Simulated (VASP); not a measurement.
# FeCuSO (P4/nmm) in VASP: single point with PBE

Aim: the single point of FeCuSO with PBE.

Everything below comes from runs of VASP 6.6.1. Logs are shortened: lines on timing, memory, paths and dates and some standing lists are left out, and cuts for length are marked.

### Step 1. The cell of the first run

The structure is tetragonal, space group P4/nmm (No. 129). The conventional cell has a = 3.786 Å, b = 3.786 Å, c = 8.565 Å, α = 90.00°, β = 90.00°, γ = 90.00°. Cu (site symmetry -4m2) has 4 S at 2.32 Å and 4 Cu at 2.68 Å within 3.1 Å. S (site symmetry 4mm) has 4 Cu at 2.32 Å within 3.1 Å. Within 2.7 Å of Fe (site symmetry -4m2) lie 4 O at 2.00 Å and 4 Fe at 2.68 Å. O (site symmetry 4mm) has 4 Fe at 2.00 Å within 2.6 Å.

### Step 2. Single point, PBE

File INCAR:

```
SYSTEM = FeCuSO
ALGO = Normal ; EDIFF = 1E-6
ENCUT = 700 ; GGA = PE
GGA_COMPAT = .False. ; ISIF = 2
ISMEAR = -1 ; LASPH = .True.
LCHARG = .False. ; LREAL = .False.
LWAVE = .False. ; NBANDS = 57
NELM = 120 ; PREC = Accurate
SIGMA = 0.1
```

File KPOINTS:

```
k-points
0
Gamma
  8 8 3
  0 0 0
```

File POSCAR:

```
FeCuSO
1.0
    3.7863880000      0.0000000000      0.0000000000
    0.0000000000      3.7863880000      0.0000000000
    0.0000000000      0.0000000000      8.5646720000
Cu S Fe O
2 2 2 2
Direct
    0.7500000000      0.2500000000      0.5000000000
    0.2500000000      0.7500000000      0.5000000000
    0.2500000000      0.2500000000      0.3442000000
    0.7500000000      0.7500000000      0.6558000000
    0.2500000000      0.7500000000      0.0000000000
    0.7500000000      0.2500000000      0.0000000000
    0.2500000000      0.2500000000      0.9256000000
    0.7500000000      0.7500000000      0.0744000000
```

Potentials or basis: VASP PAW PBE potentials, release 64 (Cu_sv_GW, S, Fe_sv, O).

Run with:

```bash
$ cat potpaw_PBE.64/Cu_sv_GW/POTCAR potpaw_PBE.64/S/POTCAR potpaw_PBE.64/Fe_sv/POTCAR potpaw_PBE.64/O/POTCAR > POTCAR
$ mpirun -np 1 vasp_std > vasp.out
```

OUTCAR:

```text
SYSTEM = FeCuSO
   EDIFF = 1E-6
   ENCUT = 700
   GGA = PE
   ISIF = 2
   ISMEAR = -1
   LASPH = .True.
   LREAL = .False.
   NELM = 120
   PREC = Accurate

 ion  position               nearest neighbor table
   1  0.750  0.250  0.500-   3 2.32   4 2.32   4 2.32   3 2.32
   2  0.250  0.750  0.500-   3 2.32   4 2.32   3 2.32   4 2.32
   3  0.250  0.250  0.344-   1 2.32   2 2.32   2 2.32   1 2.32
   4  0.750  0.750  0.656-   1 2.32   2 2.32   1 2.32   2 2.32
   5  0.250  0.750  0.000-   7 2.00   8 2.00   7 2.00   8 2.00
   6  0.750  0.250  0.000-   7 2.00   8 2.00   8 2.00   7 2.00
   7  0.250  0.250  0.926-   5 2.00   6 2.00   5 2.00   6 2.00
   8  0.750  0.750  0.074-   5 2.00   6 2.00   6 2.00   5 2.00

  LATTYP: Found a simple tetragonal cell.
 ALAT       =     3.7863880000
 C/A-ratio  =     2.2619636445

  Lattice vectors:

 A1 = (   3.7863880000,   0.0000000000,   0.0000000000)
 A2 = (   0.0000000000,   3.7863880000,   0.0000000000)
 A3 = (   0.0000000000,   0.0000000000,   8.5646720000)

Analysis of symmetry for initial positions (statically):
=====================================================================
 Subroutine PRICEL returns:
 Original cell was already a primitive cell.

 Routine SETGRP: Setting up the symmetry group for a
 simple tetragonal supercell.

 Subroutine GETGRP returns: Found 16 space group operations
 (whereof  4 operations were pure point group operations)
 out of a pool of 16 trial point group operations.

The static configuration has the point symmetry C_2h.
 The point group associated with its full space group is D_4h.

Analysis of symmetry for dynamics (positions and initial velocities):
=====================================================================
 Subroutine PRICEL returns:
 Original cell was already a primitive cell.

 Routine SETGRP: Setting up the symmetry group for a
 simple tetragonal supercell.

 Subroutine GETGRP returns: Found 16 space group operations
 (whereof  4 operations were pure point group operations)
 out of a pool of 16 trial point group operations.

The dynamic configuration has the point symmetry C_2h.
 The point group associated with its full space group is D_4h.

 Subroutine INISYM returns: Found 16 space group operations
 (whereof  4 operations are pure point group operations),
 and found     1 'primitive' translations

----------------------------------------------------------------------------------------

                                     Primitive cell

  volume of cell :     122.7894

  direct lattice vectors                    reciprocal lattice vectors
     3.786388000  0.000000000  0.000000000     0.264103943  0.000000000  0.000000000
     0.000000000  3.786388000  0.000000000     0.000000000  0.264103943  0.000000000
     0.000000000  0.000000000  8.564672000     0.000000000  0.000000000  0.116758704

  length of vectors
     3.786388000  3.786388000  8.564672000     0.264103943  0.264103943  0.116758704

  position of ions in fractional coordinates (direct lattice)
     0.750000000  0.250000000  0.500000000
     0.250000000  0.750000000  0.500000000
     0.250000000  0.250000000  0.344200000
     0.750000000  0.750000000  0.655800000
     0.250000000  0.750000000  0.000000000
     0.750000000  0.250000000  0.000000000
     0.250000000  0.250000000  0.925600000
     0.750000000  0.750000000  0.074400000

  ion indices of the primitive-cell ions
   primitive index   ion index
                 1           1
                 2           2
                 3           3
                 4           4
                 5           5
                 6           6
                 7           7
                 8           8

----------------------------------------------------------------------------------------

 KPOINTS: k-points

Automatic generation of k-mesh.
 Grid dimensions read from file:
 generate k-points for:    8    8    3

 Generating k-lattice:

  Cartesian coordinates                     Fractional coordinates (reciprocal lattice)
     0.033012993  0.000000000  0.000000000     0.125000000  0.000000000  0.000000000
     0.000000000  0.033012993  0.000000000     0.000000000  0.125000000  0.000000000
     0.000000000  0.000000000  0.038919568     0.000000000  0.000000000  0.333333333

  Length of vectors
     0.033012993  0.033012993  0.038919568

  Shift w.r.t. Gamma in fractional coordinates (k-lattice)
     0.000000000  0.000000000  0.000000000

 Subroutine IBZKPT returns following result:
 ===========================================

 Found     30 irreducible k-points:

 Following reciprocal coordinates:
            Coordinates               Weight
  0.000000  0.000000  0.000000      1.000000
  0.125000  0.000000  0.000000      4.000000
  0.250000  0.000000  0.000000      4.000000
  0.375000  0.000000  0.000000      4.000000
  0.500000  0.000000  0.000000      2.000000
  0.125000  0.125000  0.000000      4.000000
[... 16 lines left out ...]
  0.375000  0.125000  0.333333     16.000000
  0.500000  0.125000  0.333333      8.000000
 [... further k-points ...]
   k-points           NKPTS =     30   k-points in BZ     NKDIM =     30   number of bands    NBANDS=     57
   number of dos      NEDOS =    301   number of ions     NIONS =      8
   total plane-waves  NPLWV = 103680
   dimension x,y,z NGX =    36 NGY =   36 NGZ =   80
   dimension x,y,z NGXF=    72 NGYF=   72 NGZF=  160
   ions per type =               2   2   2   2
   NGX,Y,Z   is equivalent  to a cutoff of  15.81, 15.81, 15.53 a.u.
   NGXF,Y,Z  is equivalent  to a cutoff of  31.61, 31.61, 31.06 a.u.
 SYSTEM =  FeCuSO
   PREC   = accura    normal or accurate (medium, high low for compatibility)
   ISTART =      0    job   : 0-new  1-cont  2-samecut
   ICHARG =      2    charge: 1-file 2-atom 10-const
   ISPIN  =      1    spin polarized calculation?
   LNONCOLLINEAR =      F non collinear calculations
   LSORBIT =      F    spin-orbit coupling
   LASPH  =      T    aspherical Exc in radial PAW
   ENCUT  =  700.0 eV  51.45 Ry    7.17 a.u.   8.17  8.17 18.48*2*pi/ulx,y,z
   NELM   =    120;   NELMIN=  2; NELMDL= -5     # of ELM steps
   EDIFF  = 0.1E-05   stopping-criterion for ELM
   LREAL  =      F    real-space projection
   EDIFFG = 0.1E-04   stopping-criterion for IOM
   NSW    =      0    number of steps for IOM
   IBRION =     -1    ionic relax: 0-MD 1-quasi-New 2-CG
   NFREE  =      0    steps in history (QN), initial steepest desc. (CG)
   ISIF   =      2    stress and relaxation
   ISYM   =      2    0-nonsym 1-usesym 2-fastsym
   POTIM  = 0.5000    time-step for ionic-motion
   TEBEG  =    0.0;   TEEND  =   0.0 temperature during run
   PSTRESS=    0.0 pullay stress
   NELECT =      94.0000    total number of electrons
   NUPDOWN=      -1.0000    fix difference up-down
   EMIN   =  10.00;   EMAX   =-10.00  energy-range for DOS
   EFERMI =   0.00;   METHOD = LEGACY
   ISMEAR =    -1;   SIGMA  =   0.10  broadening in eV -4-tet -1-fermi 0-gaus
   EFERMI_NEDOS =   21; number of points for ismear=-14 and -15
   IALGO  =     38    algorithm
   IMIX   =      4    mixing-type and parameters
     AMIX     =   0.40;   BMIX     =  1.00
     AMIX_MAG =   1.60;   BMIX_MAG =  1.00
  volume/ion in A,a.u.               =      15.35       103.58
  Fermi-wavevector in a.u.,A,eV,Ry     =   1.497604  2.830062 30.515407  2.242819
  Thomas-Fermi vector in A             =   2.609471
   LORBIT       =      0    0 simple, 1 ext, 2 COOP (PROOUT), +10 PAW based schemes
   GGA     = PE    functional components
   LHFCALC =     F    Hartree Fock is set to
   AEXX    =    0.0000 exact exchange contribution
   IVDW    =     0    specifies the selected vdW correction
   LEPSILON=     F    determine dielectric tensor
   LRPA    =     F    only Hartree local field effects (RPA)
 non-spin polarized calculation
  energy-cutoff  :      700.00
  volume of cell :      122.79
 maximum number of plane-waves:      5208
 NGX is ok and might be reduce to    36
   NGX = 17   NGY = 17   NGZ = 37

 number of electron      93.9999955 magnetization

 Free energy of the ion-electron system (eV)
  ---------------------------------------------------
  ext. energy  EPLUGINS =         0.00000000
  ---------------------------------------------------
  free energy    TOTEN  =       -43.98612466 eV

  energy without entropy =      -43.56525713  energy(sigma->0) =      -43.77569089

 E-fermi :   4.9264     XC(G=0): -10.4848

 val. band max:        4.9165888999   @ k =   0.2500   0.1250   0.0000
 cond. band min:       4.9290364166   @ k =   0.5000   0.0000   0.0000
 fundamental gap:      0.0124475167
 Fermi energy:         4.9264137903

 k-point     1 :       0.0000    0.0000    0.0000
  band No.  band energies     occupation
      1    -107.5450      2.00000
      2    -107.5402      2.00000
      3     -82.1278      2.00000
      4     -82.1028      2.00000
      5     -64.9528      2.00000
      6     -64.9465      2.00000
[... 49 lines left out ...]
     56       9.9537      0.00000
     57      11.0509      0.00000

 k-point     2 :       0.1250    0.0000    0.0000
  band No.  band energies     occupation
      1    -107.5449      2.00000
      2    -107.5404      2.00000
      3     -82.1269      2.00000
      4     -82.1037      2.00000
      5     -64.9524      2.00000
      6     -64.9469      2.00000
[... 49 lines left out ...]
     56      10.0623      0.00000
     57      10.9909      0.00000

 k-point     3 :       0.2500    0.0000    0.0000
  band No.  band energies     occupation
      1    -107.5445      2.00000
      2    -107.5411      2.00000
      3     -82.1241      2.00000
      4     -82.1064      2.00000
      5     -64.9519      2.00000
      6     -64.9477      2.00000
[... 1194 lines left out ...]
      1    -107.5436      2.00000
      2    -107.5418      2.00000
      3     -82.1197      2.00000
      4     -82.1108      2.00000
      5     -64.9507      2.00000
      6     -64.9487      2.00000
[... 49 lines left out ...]
     56      10.9375      0.00000
     57      11.9091      0.00000

 k-point    24 :       0.5000    0.1250    0.3333
  band No.  band energies     occupation
      1    -107.5428      2.00000
      2    -107.5428      2.00000
      3     -82.1152      2.00000
      4     -82.1152      2.00000
      5     -64.9497      2.00000
      6     -64.9497      2.00000
[... 49 lines left out ...]
     56      11.0378      0.00000
     57      11.4023      0.00000

 [... further k-points ...]

------------------------ aborting loop because EDIFF is reached ----------------------------------------

  FORCE on cell =-STRESS in cart. coord.  units (eV):
  Direction    XX          YY          ZZ          XY          YZ          ZX
  --------------------------------------------------------------------------------------
  -------------------------------------------------------------------------------------
  Total       -9.1608657     -9.1608657     -3.0476111      0.0000000      0.0000000      0.0000000
  in kB     -119.5325363   -119.5325363    -39.7657483      0.0000000      0.0000000      0.0000000
  external PRESSURE =     -92.9436070 kB  Pullay stress =       0.0000000 kB

 VOLUME and BASIS-vectors are now :
 -----------------------------------------------------------------------------
  energy-cutoff  :      700.00
  volume of cell :      122.79
      direct lattice vectors                 reciprocal lattice vectors
     3.786388000  0.000000000  0.000000000     0.264103943  0.000000000  0.000000000
     0.000000000  3.786388000  0.000000000     0.000000000  0.264103943  0.000000000
     0.000000000  0.000000000  8.564672000     0.000000000  0.000000000  0.116758704

 POSITION                                       TOTAL-FORCE (eV/Angst)
 -----------------------------------------------------------------------------------
      2.83979      0.94660      4.28234         0.000000     -0.000000      0.000000
      0.94660      2.83979      4.28234        -0.000000      0.000000      0.000000
      0.94660      0.94660      2.94796        -0.000000     -0.000000     -0.167265
      2.83979      2.83979      5.61671        -0.000000     -0.000000      0.167265
      0.94660      2.83979      0.00000         0.000000      0.000000      0.000000
      2.83979      0.94660      0.00000         0.000000     -0.000000      0.000000
      0.94660      0.94660      7.92746        -0.000000     -0.000000      0.777038
      2.83979      2.83979      0.63721        -0.000000     -0.000000     -0.777038
 -----------------------------------------------------------------------------------
    total drift:                                0.000000      0.000000      0.000000

  FREE ENERGIE OF THE ION-ELECTRON SYSTEM (eV)
  ---------------------------------------------------
  free  energy   TOTEN  =       -43.9861246569 eV

  energy  without entropy=      -43.5652571262  energy(sigma->0) =      -43.77569089
```

Run time: 13 min. Hardware: 1 thread of AMD EPYC 7R13 (Zen 3), shared host; peak memory 0.48 GiB.

Results:

```yaml
Free_energy: -43.9861 eV
Pressure: -9.3 GPa
Largest_force: 0.777 eV/Å
Band_gap_on_the_k_mesh: zero (bands 47 and 48 overlap by 0.75 eV)
```

Forces on the atoms (eV/Å):
```
Cu   0.000  0.000  0.000
Cu   0.000  0.000  0.000
S    0.000  0.000 -0.167
S    0.000  0.000  0.167
Fe   0.000  0.000  0.000
Fe   0.000  0.000  0.000
O    0.000  0.000  0.777
O    0.000  0.000 -0.777
```

Levels at points of the mesh, in eV from the Fermi level:
| k point | band 43 | band 44 | band 45 | band 46 | band 47 | band 48 | band 49 | band 50 |
| --- | --- | --- | --- | --- | --- | --- | --- | --- |
| (0.00, 0.00, 0.00) | -0.06 | -0.03 | -0.03 | 0.15 | 0.18 | 0.33 | 0.33 | 0.67 |
| (0.50, 0.00, 0.00) | -0.21 | -0.21 | 0.00 | 0.00 | 0.04 | 0.04 | 0.59 | 0.59 |
| (0.50, 0.50, 0.00) | -0.64 | -0.64 | -0.63 | -0.63 | -0.24 | -0.24 | -0.12 | -0.12 |

Caveat: the stress differs along the axes, from -12 to -4 GPa; the run has no spin polarisation; semilocal functionals often make such compounds metallic where correlation or magnetic order opens a gap, which also shifts bond lengths. With open d or f shells a metallic result of PBE can be an artefact of self-interaction; +U or a hybrid may open a gap.
